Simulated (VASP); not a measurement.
# Ga2As3 in VASP: notebook

Ga2As3 is run at these levels: PBE; tasks: single point.

Everything below comes from runs of VASP 6.6.1. Logs are shortened: lines on timing, memory, paths and dates and some standing lists are left out, and cuts for length are marked.

**1. The cell of the first run**

The typed cell holds 10 atoms: a = 7.003 Å, b = 7.003 Å, c = 7.003 Å, α = 60.00°, β = 60.00°, γ = 60.00°.

The cell was generated, and may not be a known phase.

**2. Single point, PBE**

INCAR reads:

```
SYSTEM = Ga2As3
PREC = Accurate ; ENCUT = 500
EDIFF = 1E-6 ; ISMEAR = 0
SIGMA = 0.2 ; LREAL = .FALSE.
LASPH = .TRUE. ; NELM = 120
ALGO = Normal ; ISIF = 2
LWAVE = .FALSE. ; LCHARG = .FALSE.
GGA = PE ; NBANDS = 52
GGA_COMPAT = .FALSE.
```

KPOINTS reads:

```
Automatic mesh
0
G
  3 3 3
  0 0 0
```

POSCAR reads:

```
Ga2As3
1.0
    0.0000000000      4.9518558406      4.9518558406
    4.9518558406      0.0000000000      4.9518558406
    4.9518558406      4.9518558406      0.0000000000
Ga As
4 6
Direct
    0.2500000000      0.2500000000      0.2500000000
    0.7500000000      0.7500000000      0.7500000000
    0.5000000000      0.5000000000      0.5000000000
    0.0000000000      0.0000000000      0.0000000000
    0.2495084261      0.7504915739      0.7504915739
    0.7504915739      0.2495084261      0.2495084261
    0.7504915739      0.2495084261      0.7504915739
    0.2495084261      0.7504915739      0.2495084261
    0.7504915739      0.7504915739      0.2495084261
    0.2495084261      0.2495084261      0.7504915739
```

Potentials or basis: VASP PAW PBE potentials, release 64 (Ga_d, As).

The run is started by

```sh
$ cat potpaw_PBE.64/Ga_d/POTCAR potpaw_PBE.64/As/POTCAR > POTCAR
$ mpirun -np 1 vasp_std > vasp.out
```

OUTCAR:

```text
SYSTEM = Ga2As3
   PREC = Accurate
   ENCUT = 500
   EDIFF = 1E-6
   ISMEAR = 0
   LREAL = .FALSE.
   LASPH = .TRUE.
   NELM = 120
   ISIF = 2
   GGA = PE

 ion  position               nearest neighbor table
   1  0.250  0.250  0.250-
   2  0.750  0.750  0.750-
   3  0.500  0.500  0.500-   5 2.48   6 2.48   7 2.48   8 2.48   9 2.48  10 2.48
   4  0.000  0.000  0.000-   5 2.47   6 2.47   7 2.47   8 2.47   9 2.47  10 2.47
   5  0.250  0.750  0.750-   4 2.47   3 2.48
   6  0.750  0.250  0.250-   4 2.47   3 2.48
   7  0.750  0.250  0.750-   4 2.47   3 2.48
   8  0.250  0.750  0.250-   4 2.47   3 2.48
   9  0.750  0.750  0.250-   4 2.47   3 2.48
  10  0.250  0.250  0.750-   4 2.47   3 2.48

  LATTYP: Found a face centered cubic cell.
 ALAT       =     9.9037116812

  Lattice vectors:

 A1 = (   0.0000000000,   4.9518558406,   4.9518558406)
 A2 = (   4.9518558406,   0.0000000000,   4.9518558406)
 A3 = (   4.9518558406,   4.9518558406,   0.0000000000)

Analysis of symmetry for initial positions (statically):
=====================================================================
 Subroutine PRICEL returns:
 Original cell was already a primitive cell.

 Routine SETGRP: Setting up the symmetry group for a
 face centered cubic supercell.

 Subroutine GETGRP returns: Found 48 space group operations
 (whereof 48 operations were pure point group operations)
 out of a pool of 48 trial point group operations.

The static configuration has the point symmetry O_h .

Analysis of symmetry for dynamics (positions and initial velocities):
=====================================================================
 Subroutine PRICEL returns:
 Original cell was already a primitive cell.

 Routine SETGRP: Setting up the symmetry group for a
 face centered cubic supercell.

 Subroutine GETGRP returns: Found 48 space group operations
 (whereof 48 operations were pure point group operations)
 out of a pool of 48 trial point group operations.

The dynamic configuration has the point symmetry O_h .

 Subroutine INISYM returns: Found 48 space group operations
 (whereof 48 operations are pure point group operations),
 and found     1 'primitive' translations

----------------------------------------------------------------------------------------

                                     Primitive cell

  volume of cell :     242.8477

  direct lattice vectors                    reciprocal lattice vectors
     0.000000000  4.951855841  4.951855841    -0.100972245  0.100972245  0.100972245
     4.951855841  0.000000000  4.951855841     0.100972245 -0.100972245  0.100972245
     4.951855841  4.951855841  0.000000000     0.100972245  0.100972245 -0.100972245

  length of vectors
     7.002981689  7.002981689  7.002981689     0.174889058  0.174889058  0.174889058

  position of ions in fractional coordinates (direct lattice)
     0.250000000  0.250000000  0.250000000
     0.750000000  0.750000000  0.750000000
     0.500000000  0.500000000  0.500000000
     0.000000000  0.000000000  0.000000000
     0.249508426  0.750491574  0.750491574
     0.750491574  0.249508426  0.249508426
     0.750491574  0.249508426  0.750491574
     0.249508426  0.750491574  0.249508426
     0.750491574  0.750491574  0.249508426
     0.249508426  0.249508426  0.750491574

  ion indices of the primitive-cell ions
   primitive index   ion index
                 1           1
                 2           2
                 3           3
                 4           4
                 5           5
                 6           6
                 7           7
                 8           8
                 9           9
                10          10

----------------------------------------------------------------------------------------

 KPOINTS: Automatic mesh

Automatic generation of k-mesh.
 Grid dimensions read from file:
 generate k-points for:    3    3    3

 Generating k-lattice:

  Cartesian coordinates                     Fractional coordinates (reciprocal lattice)
    -0.033657415  0.033657415  0.033657415     0.333333333  0.000000000  0.000000000
     0.033657415 -0.033657415  0.033657415     0.000000000  0.333333333  0.000000000
     0.033657415  0.033657415 -0.033657415     0.000000000  0.000000000  0.333333333

  Length of vectors
     0.058296353  0.058296353  0.058296353

  Shift w.r.t. Gamma in fractional coordinates (k-lattice)
     0.000000000  0.000000000  0.000000000

 Subroutine IBZKPT returns following result:
 ===========================================

 Found      4 irreducible k-points:

 Following reciprocal coordinates:
            Coordinates               Weight
  0.000000  0.000000  0.000000      1.000000
  0.333333  0.000000  0.000000      8.000000
  0.333333  0.333333  0.000000      6.000000
 -0.333333  0.333333  0.000000     12.000000
   k-points           NKPTS =      4   k-points in BZ     NKDIM =      4   number of bands    NBANDS=     52
   number of dos      NEDOS =    301   number of ions     NIONS =     10
   total plane-waves  NPLWV = 157464
   dimension x,y,z NGX =    54 NGY =   54 NGZ =   54
   dimension x,y,z NGXF=   108 NGYF=  108 NGZF=  108
   ions per type =               4   6
   NGX,Y,Z   is equivalent  to a cutoff of  12.82, 12.82, 12.82 a.u.
   NGXF,Y,Z  is equivalent  to a cutoff of  25.64, 25.64, 25.64 a.u.
 SYSTEM =  Ga2As3
   PREC   = accura    normal or accurate (medium, high low for compatibility)
   ISTART =      0    job   : 0-new  1-cont  2-samecut
   ICHARG =      2    charge: 1-file 2-atom 10-const
   ISPIN  =      1    spin polarized calculation?
   LNONCOLLINEAR =      F non collinear calculations
   LSORBIT =      F    spin-orbit coupling
   LASPH  =      T    aspherical Exc in radial PAW
   ENCUT  =  500.0 eV  36.75 Ry    6.06 a.u.  12.77 12.77 12.77*2*pi/ulx,y,z
   NELM   =    120;   NELMIN=  2; NELMDL= -5     # of ELM steps
   EDIFF  = 0.1E-05   stopping-criterion for ELM
   LREAL  =      F    real-space projection
   EDIFFG = 0.1E-04   stopping-criterion for IOM
   NSW    =      0    number of steps for IOM
   IBRION =     -1    ionic relax: 0-MD 1-quasi-New 2-CG
   NFREE  =      0    steps in history (QN), initial steepest desc. (CG)
   ISIF   =      2    stress and relaxation
   ISYM   =      2    0-nonsym 1-usesym 2-fastsym
   POTIM  = 0.5000    time-step for ionic-motion
   TEBEG  =    0.0;   TEEND  =   0.0 temperature during run
   PSTRESS=    0.0 pullay stress
   NELECT =      82.0000    total number of electrons
   NUPDOWN=      -1.0000    fix difference up-down
   EMIN   =  10.00;   EMAX   =-10.00  energy-range for DOS
   EFERMI =   0.00;   METHOD = LEGACY
   ISMEAR =     0;   SIGMA  =   0.20  broadening in eV -4-tet -1-fermi 0-gaus
   EFERMI_NEDOS =   21; number of points for ismear=-14 and -15
   IALGO  =     38    algorithm
   IMIX   =      4    mixing-type and parameters
     AMIX     =   0.40;   BMIX     =  1.00
     AMIX_MAG =   1.60;   BMIX_MAG =  1.00
  volume/ion in A,a.u.               =      24.28       163.88
  Fermi-wavevector in a.u.,A,eV,Ry     =   1.139991  2.154271 17.681855  1.299580
  Thomas-Fermi vector in A             =   2.276694
   LORBIT       =      0    0 simple, 1 ext, 2 COOP (PROOUT), +10 PAW based schemes
   GGA     = PE    functional components
   LHFCALC =     F    Hartree Fock is set to
   AEXX    =    0.0000 exact exchange contribution
   IVDW    =     0    specifies the selected vdW correction
   LEPSILON=     F    determine dielectric tensor
   LRPA    =     F    only Hartree local field effects (RPA)
 non-spin polarized calculation
 Gauss-broadening in eV      SIGMA  =   0.20
  energy-cutoff  :      500.00
  volume of cell :      242.85
 maximum number of plane-waves:      6183
 NGX is ok and might be reduce to    54

 number of electron      82.0000005 magnetization

 Free energy of the ion-electron system (eV)
  ---------------------------------------------------
  ext. energy  EPLUGINS =         0.00000000
  ---------------------------------------------------
  free energy    TOTEN  =       -33.84672731 eV

  energy without entropy =      -33.75311754  energy(sigma->0) =      -33.79992242

 E-fermi :   3.3515     XC(G=0):  -9.5706

 val. band max:        3.2708634433   @ k =  -0.3333   0.3333   0.0000
 cond. band min:       3.5447039323   @ k =   0.0000   0.0000   0.0000
 fundamental gap:      0.2738404890
 Fermi energy:         3.3514954004

 k-point     1 :       0.0000    0.0000    0.0000
  band No.  band energies     occupation
      1     -11.5929      2.00000
      2     -11.5929      2.00000
      3     -11.5168      2.00000
      4     -11.5168      2.00000
      5     -11.3983      2.00000
      6     -11.3983      2.00000
[... 44 lines left out ...]
     51       8.4983      0.00000
     52       8.5518      0.00000

 k-point     2 :       0.3333    0.0000    0.0000
  band No.  band energies     occupation
      1     -11.5778      2.00000
      2     -11.5778      2.00000
      3     -11.5347      2.00000
      4     -11.5347      2.00000
      5     -11.3975      2.00000
      6     -11.3974      2.00000
[... 44 lines left out ...]
     51       8.0527      0.00000
     52       8.0647      0.00000

 k-point     3 :       0.3333    0.3333    0.0000
  band No.  band energies     occupation
      1     -11.5921      2.00000
      2     -11.5714      2.00000
      3     -11.5476      2.00000
      4     -11.5168      2.00000
      5     -11.3984      2.00000
      6     -11.3971      2.00000
[... 44 lines left out ...]
     51       7.0333      0.00000
     52       7.4866      0.00000

 k-point     4 :      -0.3333    0.3333    0.0000
  band No.  band energies     occupation
      1     -11.5799      2.00000
      2     -11.5773      2.00000
      3     -11.5377      2.00000
      4     -11.5348      2.00000
      5     -11.3975      2.00000
      6     -11.3972      2.00000
[... 44 lines left out ...]
     51       7.5356      0.00000
     52       7.6320      0.00000

------------------------ aborting loop because EDIFF is reached ----------------------------------------

  FORCE on cell =-STRESS in cart. coord.  units (eV):
  Direction    XX          YY          ZZ          XY          YZ          ZX
  --------------------------------------------------------------------------------------
  -------------------------------------------------------------------------------------
  Total        0.6058666      0.6058666      0.6058666     -0.0000000     -0.0000000     -0.0000000
  in kB        3.9971794      3.9971794      3.9971794     -0.0000000     -0.0000000     -0.0000000
  external PRESSURE =       3.9971794 kB  Pullay stress =       0.0000000 kB

 VOLUME and BASIS-vectors are now :
 -----------------------------------------------------------------------------
  energy-cutoff  :      500.00
  volume of cell :      242.85
      direct lattice vectors                 reciprocal lattice vectors
     0.000000000  4.951855841  4.951855841    -0.100972245  0.100972245  0.100972245
     4.951855841  0.000000000  4.951855841     0.100972245 -0.100972245  0.100972245
     4.951855841  4.951855841  0.000000000     0.100972245  0.100972245 -0.100972245

 POSITION                                       TOTAL-FORCE (eV/Angst)
 -----------------------------------------------------------------------------------
      2.47593      2.47593      2.47593        -0.000000      0.000000     -0.000000
      7.42778      7.42778      7.42778        -0.000000      0.000000      0.000000
      4.95186      4.95186      4.95186        -0.000000      0.000000     -0.000000
      0.00000      0.00000      0.00000         0.000000      0.000000     -0.000000
      7.43265      4.95186      4.95186        -0.062345      0.000000      0.000000
      2.47106      4.95186      4.95186         0.062345      0.000000      0.000000
      4.95186      7.43265      4.95186         0.000000     -0.062345      0.000000
      4.95186      2.47106      4.95186         0.000000      0.062345      0.000000
      4.95186      4.95186      7.43265         0.000000      0.000000     -0.062345
      4.95186      4.95186      2.47106         0.000000      0.000000      0.062345
 -----------------------------------------------------------------------------------
    total drift:                                0.000000      0.000000      0.000000

  FREE ENERGIE OF THE ION-ELECTRON SYSTEM (eV)
  ---------------------------------------------------
  free  energy   TOTEN  =       -33.8467273089 eV

  energy  without entropy=      -33.7531175391  energy(sigma->0) =      -33.79992242
```

It took 2 min on 1 thread of Intel Xeon 8481C, shared host; peak memory 0.4 GiB.

Results:

| Item | Value |
| --- | --- |
| Free energy | -33.8467 eV |
| Pressure | 0.4 GPa |
| Largest force | 0.062 eV/Å |
| Band gap on the k mesh | zero (bands 41 and 42 overlap by 0.72 eV) |

Forces in eV/Å, atoms in the order of the input:
```
Ga   0.000  0.000  0.000
Ga   0.000  0.000  0.000
Ga   0.000  0.000  0.000
Ga   0.000  0.000  0.000
As  -0.062  0.000  0.000
As   0.062  0.000  0.000
As   0.000 -0.062  0.000
As   0.000  0.062  0.000
As   0.000  0.000 -0.062
As   0.000  0.000  0.062
```

Caveat: the k points lie up to 0.37 Å⁻¹ apart, too coarse for converged energies and pressures of a metal.

**3. Single point, PBE**

INCAR reads:

```
SYSTEM = Ga2As3
PREC = Accurate
ENCUT = 500
EDIFF = 1E-6
ISMEAR = 0
SIGMA = 0.2
LREAL = .FALSE.
LASPH = .TRUE.
NELM = 120
ALGO = Normal
ISIF = 2
LWAVE = .FALSE.
LCHARG = .FALSE.
GGA = PE
NBANDS = 28
GGA_COMPAT = .FALSE.
```

KPOINTS is that of step 2.

POSCAR reads:

```
Ga2As3
1.0
    4.9549224997      0.0000000000      0.0000000000
    0.0000000000      4.9549224997      0.0000000000
    0.0000000000      0.0000000000      4.9549224997
Ga As
2 3
Direct
    0.0000000000      0.0000000000      0.0000000000
    0.5000000000      0.5000000000      0.5000000000
    0.5000000000      0.0000000000      0.0000000000
    0.0000000000      0.5000000000      0.0000000000
    0.0000000000      0.0000000000      0.5000000000
```

Potentials or basis: VASP PAW PBE potentials, release 64 (Ga_d, As).

The run is started by

```sh
$ cat potpaw_PBE.64/Ga_d/POTCAR potpaw_PBE.64/As/POTCAR > POTCAR
$ mpirun -np 1 vasp_std > vasp.out
```

Wall time 13 s (1 thread of Intel Xeon 8481C, shared host); peak memory 0.2 GiB.

The run converged. Its results:

```yaml
Free_energy: -16.6293 eV
Pressure: 0.8 GPa
Band_gap_on_the_k_mesh: zero (an odd number of electrons rules out a gap without spin polarisation)
```

Levels at points of the mesh, in eV from the Fermi level:
```
           k point  band 16  band 17  band 18  band 19  band 20  band 21  band 22  band 23  band 24  band 25
(0.00, 0.00, 0.00)    -4.32    -4.25    -0.78     0.45     0.45     0.45     0.55     0.55     0.55     5.36
```

Caveat: the k points lie up to 0.42 Å⁻¹ apart, too coarse for converged energies and pressures of a metal; an odd number of electrons without spin polarisation forces a metal; a magnetic or distorted state may lie lower.

The gap in the log of VASP goes by the Fermi energy; the results here count the filled bands.